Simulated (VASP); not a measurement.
# ZrS (I4mm) in VASP: notebook

Runs on ZrS. Level: r2SCAN. Tasks: single point.

Everything below comes from runs of VASP 6.6.1. Logs are shortened: lines on timing, memory, paths and dates and some standing lists are left out, and cuts for length are marked.

## Step 1: The cell of the first run

The structure is tetragonal, space group I4mm (No. 107). The conventional cell has a = 3.712 Å, b = 3.712 Å, c = 5.250 Å, α = 90.00°, β = 90.00°, γ = 90.00°. Zr (site symmetry 4mm) has 5 S at 2.13 to 2.67 Å within 2.8 Å. S (site symmetry 4mm) has 5 Zr at 2.13 to 2.67 Å within 2.8 Å.

## Step 2: Single point, r2SCAN

The input, POSCAR:

```
ZrS
1.0
    0.0000000000      2.6250000000      2.6250000000
    2.6250000000      0.0000000000      2.6250000000
    2.6250000000      2.6250000000      0.0000000000
Zr S
1 1
Direct
    0.0952380952      0.0952380952     -0.0952380952
    0.5000000000      0.5000000000      0.5000000000
```

The input, INCAR.step1:

```
PREC     = Accurate       # precision mode
ENCUT    = 550            # plane-wave cutoff, eV
ISMEAR   = 0              # smearing method
SIGMA    = 0.15           # smearing width, eV
LREAL    = False          # projectors in reciprocal space
LASPH    = True           # aspherical terms in the spheres
NELM     = 120            # most SCF steps
NBANDS   = 16             # bands
GGA      = PE             # functional
ALGO     = Normal         # electronic algorithm
EDIFF    = 1E-5           # SCF threshold, eV
LWAVE    = True           # write WAVECAR
LCHARG   = False          # write CHGCAR
GGA_COMPAT= False
```

The input, INCAR.step2:

```
PREC     = Accurate       # precision mode
ENCUT    = 550            # plane-wave cutoff, eV
EDIFF    = 1E-6           # SCF threshold, eV
ISMEAR   = 0              # smearing method
SIGMA    = 0.15           # smearing width, eV
LREAL    = False          # projectors in reciprocal space
LASPH    = True           # aspherical terms in the spheres
NELM     = 120            # most SCF steps
ALGO     = Normal         # electronic algorithm
ISIF     = 2              # what is computed and relaxed
LWAVE    = False          # write WAVECAR
LCHARG   = False          # write CHGCAR
METAGGA  = R2SCAN         # meta-GGA
LMIXTAU  = True         
NBANDS   = 16             # bands
ISTART   = 1            
GGA_COMPAT= False
```

The input, KPOINTS:

```
regular mesh
0
Gamma
  16 16 16
```

Potentials or basis: VASP PAW PBE potentials, release 64 (Zr_sv, S).

The run is started by

```bash
cat potpaw_PBE.64/Zr_sv/POTCAR potpaw_PBE.64/S/POTCAR > POTCAR
cp INCAR.step1 INCAR
mpirun -np 1 vasp_std > vasp.out
cp INCAR.step2 INCAR
mpirun -np 1 vasp_std > vasp.out
```

OUTCAR:

```text
PREC = Accurate
   ENCUT = 550
   EDIFF = 1E-6
   ISMEAR = 0
   LREAL = False
   LASPH = True
   NELM = 120
   ISIF = 2
   METAGGA = R2SCAN
   ISTART = 1

 ion  position               nearest neighbor table
   1  0.095  0.095  0.905-   2 2.13   2 2.67   2 2.67   2 2.67   2 2.67   2 3.12
   2  0.500  0.500  0.500-   1 2.13   1 2.67   1 2.67   1 2.67   1 2.67   1 3.12

  LATTYP: Found a face centered cubic cell.
 ALAT       =     5.2500000000

  Lattice vectors:

 A1 = (   0.0000000000,   2.6250000000,   2.6250000000)
 A2 = (   2.6250000000,   0.0000000000,   2.6250000000)
 A3 = (   2.6250000000,   2.6250000000,   0.0000000000)

Analysis of symmetry for initial positions (statically):
=====================================================================
 Subroutine PRICEL returns:
 Original cell was already a primitive cell.

 Routine SETGRP: Setting up the symmetry group for a
 face centered cubic supercell.

 Subroutine GETGRP returns: Found  8 space group operations
 (whereof  8 operations were pure point group operations)
 out of a pool of 48 trial point group operations.

The static configuration has the point symmetry C_4v.

Analysis of symmetry for dynamics (positions and initial velocities):
=====================================================================
 Subroutine PRICEL returns:
 Original cell was already a primitive cell.

 Routine SETGRP: Setting up the symmetry group for a
 face centered cubic supercell.

 Subroutine GETGRP returns: Found  8 space group operations
 (whereof  8 operations were pure point group operations)
 out of a pool of 48 trial point group operations.

The dynamic configuration has the point symmetry C_4v.

 Subroutine INISYM returns: Found  8 space group operations
 (whereof  8 operations are pure point group operations),
 and found     1 'primitive' translations

----------------------------------------------------------------------------------------

                                     Primitive cell

  volume of cell :      36.1758

  direct lattice vectors                    reciprocal lattice vectors
     0.000000000  2.625000000  2.625000000    -0.190476190  0.190476190  0.190476190
     2.625000000  0.000000000  2.625000000     0.190476190 -0.190476190  0.190476190
     2.625000000  2.625000000  0.000000000     0.190476190  0.190476190 -0.190476190

  length of vectors
     3.712310601  3.712310601  3.712310601     0.329914440  0.329914440  0.329914440

[... 80 lines left out ...]
   EDIFF  = 0.1E-05   stopping-criterion for ELM
   LREAL  =      F    real-space projection
   EDIFFG = 0.1E-04   stopping-criterion for IOM
   NSW    =      0    number of steps for IOM
   IBRION =     -1    ionic relax: 0-MD 1-quasi-New 2-CG
   NFREE  =      0    steps in history (QN), initial steepest desc. (CG)
   ISIF   =      2    stress and relaxation
   ISYM   =      2    0-nonsym 1-usesym 2-fastsym
   POTIM  = 0.5000    time-step for ionic-motion
   TEBEG  =    0.0;   TEEND  =   0.0 temperature during run
   PSTRESS=    0.0 pullay stress
   NELECT =      18.0000    total number of electrons
   NUPDOWN=      -1.0000    fix difference up-down
   EMIN   =  10.00;   EMAX   =-10.00  energy-range for DOS
   EFERMI =   0.00;   METHOD = LEGACY
   ISMEAR =     0;   SIGMA  =   0.15  broadening in eV -4-tet -1-fermi 0-gaus
   EFERMI_NEDOS =   21; number of points for ismear=-14 and -15
   IALGO  =     38    algorithm
   IMIX   =      4    mixing-type and parameters
     AMIX     =   0.40;   BMIX     =  1.00
     AMIX_MAG =   1.60;   BMIX_MAG =  1.00
  volume/ion in A,a.u.               =      18.09       122.06
  Fermi-wavevector in a.u.,A,eV,Ry     =   1.297258  2.451462 22.896950  1.682878
  Thomas-Fermi vector in A             =   2.428662
   LORBIT       =      0    0 simple, 1 ext, 2 COOP (PROOUT), +10 PAW based schemes
   METAGGA = R2SCAN    functional components
   LHFCALC =     F    Hartree Fock is set to
   AEXX    =    0.0000 exact exchange contribution
   IVDW    =     0    specifies the selected vdW correction
   LEPSILON=     F    determine dielectric tensor
   LRPA    =     F    only Hartree local field effects (RPA)
 non-spin polarized calculation
 Gauss-broadening in eV      SIGMA  =   0.15
  energy-cutoff  :      550.00
  volume of cell :       36.18
 maximum number of plane-waves:      1072
   NGX = 15   NGY = 15   NGZ = 15

 number of electron      18.0000001 magnetization

 Free energy of the ion-electron system (eV)
  ---------------------------------------------------
  ext. energy  EPLUGINS =         0.00000000
  ---------------------------------------------------
  free energy    TOTEN  =       -32.72162236 eV

  energy without entropy =      -32.70832477  energy(sigma->0) =      -32.71497356

 E-fermi :  10.6056     XC(G=0): -11.9009

 val. band max:       10.6033318733   @ k =   0.0625  -0.1875   0.2500
 cond. band min:      10.6115042105   @ k =   0.1250   0.0000   0.0000
 fundamental gap:      0.0081723372
 Fermi energy:        10.6055603301

 k-point     1 :       0.0000    0.0000    0.0000
  band No.  band energies     occupation
      1     -40.7603      2.00000
      2     -18.4198      2.00000
      3     -18.0194      2.00000
      4     -18.0194      2.00000
      5      -5.8252      2.00000
      6       5.6175      2.00000
[... 433 lines left out ...]
      3     -18.1890      2.00000
      4     -18.0629      2.00000
      5      -4.3859      2.00000
      6       2.5413      2.00000
[... 8 lines left out ...]
     15      18.9089      0.00000
     16      19.1688      0.00000

 [... further k-points ...]

------------------------ aborting loop because EDIFF is reached ----------------------------------------

  FORCE on cell =-STRESS in cart. coord.  units (eV):
  Direction    XX          YY          ZZ          XY          YZ          ZX
  --------------------------------------------------------------------------------------
  -------------------------------------------------------------------------------------
  Total       -1.1651589     -1.1651589     12.8305940      0.0000000     -0.0000000      0.0000000
  in kB      -51.6033392    -51.6033392    568.2499769      0.0000000     -0.0000000      0.0000000
  external PRESSURE =     155.0144328 kB  Pullay stress =       0.0000000 kB

 VOLUME and BASIS-vectors are now :
 -----------------------------------------------------------------------------
  energy-cutoff  :      550.00
  volume of cell :       36.18
      direct lattice vectors                 reciprocal lattice vectors
     0.000000000  2.625000000  2.625000000    -0.190476190  0.190476190  0.190476190
     2.625000000  0.000000000  2.625000000     0.190476190 -0.190476190  0.190476190
     2.625000000  2.625000000  0.000000000     0.190476190  0.190476190 -0.190476190

 POSITION                                       TOTAL-FORCE (eV/Angst)
 -----------------------------------------------------------------------------------
      2.62500      2.62500      0.50000         0.000000      0.000000     -6.950390
      2.62500      2.62500      2.62500         0.000000      0.000000      6.950390
 -----------------------------------------------------------------------------------
    total drift:                                0.000000      0.000000     -0.000245

  FREE ENERGIE OF THE ION-ELECTRON SYSTEM (eV)
  ---------------------------------------------------
  free  energy   TOTEN  =       -32.7216223560 eV

  energy  without entropy=      -32.7083247721  energy(sigma->0) =      -32.71497356
```

OSZICAR.step1:

```text
N       E                     dE             d eps       ncg     rms          rms(c)
DAV:   1     0.117586946072E+03    0.11759E+03   -0.91162E+03 11168   0.110E+03
DAV:   2    -0.810514639644E+01   -0.12569E+03   -0.12135E+03 14552   0.285E+02
DAV:   3    -0.151419894578E+02   -0.70368E+01   -0.69804E+01 20592   0.534E+01
DAV:   4    -0.152009634514E+02   -0.58974E-01   -0.58943E-01 13048   0.533E+00
DAV:   5    -0.152017551151E+02   -0.79166E-03   -0.79165E-03 15936   0.520E-01    0.198E+01
DAV:   6    -0.143063907414E+02    0.89536E+00   -0.18521E+00 13712   0.997E+00    0.907E+00
DAV:   7    -0.142726481828E+02    0.33743E-01   -0.24453E-01 15648   0.329E+00    0.352E+00
DAV:   8    -0.142717455108E+02    0.90267E-03   -0.31395E-02 13328   0.134E+00    0.366E-01
DAV:   9    -0.142712607200E+02    0.48479E-03   -0.21653E-03 13472   0.344E-01    0.250E-01
DAV:  10    -0.142712916977E+02   -0.30978E-04   -0.52835E-04 13960   0.200E-01    0.603E-02
DAV:  11    -0.142712792081E+02    0.12490E-04   -0.59633E-05 14016   0.666E-02    0.218E-02
DAV:  12    -0.142712793427E+02   -0.13465E-06   -0.28097E-06  6280   0.131E-02
   1 F= -.14271279E+02 E0= -.14264333E+02  d E =-.138925E-01
```

Wall time 20 min (1 thread of Oxide Virtual Turin-like, shared host); peak memory 0.3 GiB.

What came out:

```yaml
Free_energy: -32.7216 eV
Pressure: 15.5 GPa
Largest_force: 6.950 eV/Å
Band_gap_on_the_k_mesh: zero (bands 9 and 10 overlap by 1.91 eV)
```

Forces in eV/Å, atoms in the order of the input:
```
Zr   0.000  0.000 -6.950
S    0.000  0.000  6.950
```

Levels at points of the mesh, in eV from the Fermi level:
```csv
k point,band 6,band 7,band 8,band 9,band 10,band 11,band 12,band 13
"(0.00, 0.00, 0.00)",-4.99,-4.99,-4.99,-0.79,-0.11,0.47,0.47,1.68
"(0.50, 0.00, 0.00)",-8.14,-6.10,-5.92,0.73,1.55,1.63,2.64,4.06
"(0.50, 0.50, 0.00)",-5.94,-4.73,-4.73,-3.19,1.01,1.36,2.39,2.39
"(0.00, 0.50, 0.50)",-6.54,-6.39,-4.83,-1.18,1.56,2.45,2.81,2.88
```

Caveat: the cell differs from its parent crystal (all Zr atoms moved -0.500 Å, as atom 1 towards its neighbour atom 2 (S) at 2.625 Å); the stress differs along the axes, from -5 to 57 GPa; the PAW data sets were made with another functional, which shifts forces and pressure a little.

## Step 3: Single point, r2SCAN

POSCAR: that of step 2 with these lines changed.

```diff
@@ -8,3 +8,3 @@
 Direct
-    0.0952380952      0.0952380952     -0.0952380952
+   -0.0714285714     -0.0714285714      0.0714285714
     0.5000000000      0.5000000000      0.5000000000
```

INCAR.step1 is that of step 2.

INCAR.step2: that of step 2 with these lines changed.

```diff
@@ -11,5 +11,7 @@
 LWAVE    = False          # write WAVECAR
-LCHARG   = False          # write CHGCAR
+LCHARG   = True           # write CHGCAR
 METAGGA  = R2SCAN         # meta-GGA
 LMIXTAU  = True         
+LELF     = True           # ELF
+LVHAR    = True         
 NBANDS   = 16             # bands
```

The input, KPOINTS:

```
Automatic mesh
0
Gamma
  16 16 16
```

Potentials or basis: VASP PAW PBE potentials, release 64 (Zr_sv, S).

The run is started by

```bash
cat potpaw_PBE.64/Zr_sv/POTCAR potpaw_PBE.64/S/POTCAR > POTCAR
cp INCAR.step1 INCAR
mpirun -np 1 vasp_std > vasp.out
cp INCAR.step2 INCAR
mpirun -np 1 vasp_std > vasp.out
```

OUTCAR:

```text
PREC = Accurate
   ENCUT = 550
   EDIFF = 1E-6
   ISMEAR = 0
   LREAL = False
   LASPH = True
   NELM = 120
   ISIF = 2
   METAGGA = R2SCAN
   ISTART = 1

 ion  position               nearest neighbor table
   1  0.929  0.929  0.071-   2 2.25   2 2.65   2 2.65   2 2.65   2 2.65   2 3.00
   2  0.500  0.500  0.500-   1 2.25   1 2.65   1 2.65   1 2.65   1 2.65   1 3.00

  LATTYP: Found a face centered cubic cell.
 ALAT       =     5.2500000000

  Lattice vectors:

[... 644 lines left out ...]

  FORCE on cell =-STRESS in cart. coord.  units (eV):
  Direction    XX          YY          ZZ          XY          YZ          ZX
  --------------------------------------------------------------------------------------
  -------------------------------------------------------------------------------------
  Total       -0.8970068     -0.8970068      6.5826649      0.0000000      0.0000000     -0.0000000
  in kB      -39.7272405    -39.7272405    291.5374905      0.0000000      0.0000000     -0.0000000
  external PRESSURE =      70.6943365 kB  Pullay stress =       0.0000000 kB

 VOLUME and BASIS-vectors are now :
 -----------------------------------------------------------------------------
  energy-cutoff  :      550.00
  volume of cell :       36.18
      direct lattice vectors                 reciprocal lattice vectors
     0.000000000  2.625000000  2.625000000    -0.190476190  0.190476190  0.190476190
     2.625000000  0.000000000  2.625000000     0.190476190 -0.190476190  0.190476190
     2.625000000  2.625000000  0.000000000     0.190476190  0.190476190 -0.190476190

 POSITION                                       TOTAL-FORCE (eV/Angst)
 -----------------------------------------------------------------------------------
      2.62500      2.62500      4.87500         0.000000      0.000000      3.736151
      2.62500      2.62500      2.62500         0.000000      0.000000     -3.736151
 -----------------------------------------------------------------------------------
    total drift:                                0.000000      0.000000     -0.000395

  FREE ENERGIE OF THE ION-ELECTRON SYSTEM (eV)
  ---------------------------------------------------
  free  energy   TOTEN  =       -33.3733944067 eV

  energy  without entropy=      -33.3598988359  energy(sigma->0) =      -33.36664662
```

OUTCAR.step1:

```text
PREC = Accurate
   ENCUT = 550
   ISMEAR = 0
   LREAL = False
   LASPH = True
[... 677 lines left out ...]
      2.62500      2.62500      4.87500         0.000000      0.000000      3.663888
      2.62500      2.62500      2.62500         0.000000      0.000000     -3.663888
 -----------------------------------------------------------------------------------
    total drift:                                0.000000      0.000000     -0.000480

  FREE ENERGIE OF THE ION-ELECTRON SYSTEM (eV)
  ---------------------------------------------------
  free  energy   TOTEN  =       -14.9112761748 eV

  energy  without entropy=      -14.8973123490  energy(sigma->0) =      -14.90429426
```

Run time: 23 min. Hardware: 1 thread of Oxide Virtual Turin-like, shared host; peak memory 0.3 GiB.

What came out:

```yaml
Free_energy: -33.3734 eV
Pressure: 7.1 GPa
Largest_force: 3.736 eV/Å
Band_gap_on_the_k_mesh: zero (bands 9 and 10 overlap by 2.03 eV)
```

Forces on the atoms (eV/Å):
```
Zr   0.000  0.000  3.736
S    0.000  0.000 -3.736
```

Levels at points of the mesh, in eV from the Fermi level:
| k point | band 6 | band 7 | band 8 | band 9 | band 10 | band 11 | band 12 | band 13 |
| --- | --- | --- | --- | --- | --- | --- | --- | --- |
| (0.00, 0.00, 0.00) | -4.74 | -4.63 | -4.63 | -1.05 | -0.34 | -0.23 | -0.23 | 1.03 |
| (0.50, 0.00, 0.00) | -8.28 | -6.21 | -6.13 | 1.00 | 1.55 | 1.68 | 2.40 | 4.42 |
| (0.50, 0.50, 0.00) | -6.30 | -4.80 | -4.80 | -3.32 | 1.02 | 1.76 | 2.43 | 2.43 |
| (0.00, 0.50, 0.50) | -6.62 | -5.97 | -4.91 | -1.96 | 1.19 | 2.49 | 2.65 | 3.11 |

Caveat: the cell differs from its parent crystal (all Zr atoms moved +0.375 Å, as atom 1 towards its neighbour atom 2 (S) at 2.625 Å); the stress differs along the axes, from -4 to 29 GPa; the PAW data sets were made with another functional, which shifts forces and pressure a little.

## Step 4: Single point, r2SCAN

POSCAR: that of step 3 with these lines changed.

```diff
@@ -8,3 +8,3 @@
 Direct
-   -0.0714285714     -0.0714285714      0.0714285714
+    0.0476190476      0.0476190476     -0.0476190476
     0.5000000000      0.5000000000      0.5000000000
```

The input, INCAR.step1:

```
SYSTEM = ZrS
PREC = Accurate
ENCUT = 550
ISMEAR = 0
SIGMA = 0.15
LREAL = .FALSE.
LASPH = .TRUE.
NELM = 120
NBANDS = 16
GGA = PE
ALGO = Normal
EDIFF = 1E-5
LWAVE = .TRUE.
LCHARG = .FALSE.
GGA_COMPAT = .FALSE.
```

The input, INCAR.step2:

```
SYSTEM = ZrS
PREC = Accurate
ENCUT = 550
EDIFF = 1E-6
ISMEAR = 0
SIGMA = 0.15
LREAL = .FALSE.
LASPH = .TRUE.
NELM = 120
ALGO = Normal
ISIF = 2
LWAVE = .FALSE.
LCHARG = .TRUE.
METAGGA = R2SCAN
LMIXTAU = .TRUE.
LELF = .TRUE.
LVHAR = .TRUE.
NBANDS = 16
ISTART = 1
GGA_COMPAT = .FALSE.
```

The input, KPOINTS:

```
Automatic mesh
0
G
  16 16 16
  0 0 0
```

The run is started by

```bash
cat potpaw_PBE.64/Zr_sv/POTCAR potpaw_PBE.64/S/POTCAR > POTCAR
cp INCAR.step1 INCAR
mpirun -np 1 vasp_std > vasp.out
cp INCAR.step2 INCAR
mpirun -np 1 vasp_std > vasp.out
```

Run time: 19 min. Hardware: 1 thread of Oxide Virtual Turin-like, shared host; peak memory 0.3 GiB.

The run converged. Its results:

| Item | Value |
| --- | --- |
| Free energy | -33.7055 eV |
| Pressure | 1.8 GPa |
| Largest force | 1.781 eV/Å |
| Band gap on the k mesh | zero (bands 9 and 10 overlap by 2.38 eV) |

Forces in eV/Å, atoms in the order of the input:
```
Zr   0.000  0.000 -1.781
S    0.000  0.000  1.781
```

Stress tensor (GPa, compression positive):
```
-3.03  0.00  0.00
 0.00 -3.03  0.00
 0.00  0.00 11.42
```

Levels at points of the mesh, in eV from the Fermi level:
```tsv
k point	band 7	band 8	band 9	band 10	band 11	band 12
(0.00, 0.00, 0.00)	-4.32	-4.32	-1.25	-0.83	-0.83	-0.52
(0.50, 0.00, 0.00)	-6.32	-6.29	1.25	1.53	1.75	2.22
(0.50, 0.50, 0.00)	-4.88	-4.88	-3.43	0.76	2.41	2.42
(0.00, 0.50, 0.50)	-5.54	-4.94	-2.68	0.86	2.46	2.51
```

Caveat: the cell differs from its parent crystal (all Zr atoms moved -0.250 Å, as atom 1 towards its neighbour atom 2 (S) at 2.625 Å); the stress differs along the axes, from -3 to 11 GPa; the PAW data sets were made with another functional, which shifts forces and pressure a little.

## Step 5: Summary

```tsv
cell	gap on the mesh (eV)	pressure (GPa)	largest force (eV/Å)
as given, atomic positions A	none	15.5	6.95
as given, atomic positions B	none	7.1	3.74
as given, atomic positions C	none	1.8	1.78
```

Alike in all rows: task single point; level r2SCAN; potentials or basis VASP PAW PBE potentials, release 64 (Zr_sv, S); no spin polarisation; k mesh 16 × 16 × 16; cutoff (eV) 550; smearing gaussian 0.15 eV.

Caveats: the PAW data sets were made with another functional, which shifts forces and pressure a little; the stress differs along the axes, from -5 to 57 GPa (at least some runs); the stress differs along the axes, from -4 to 29 GPa (at least some runs); the stress differs along the axes, from -3 to 11 GPa (at least some runs).

Absolute energies hang on the potentials; compare differences alone.
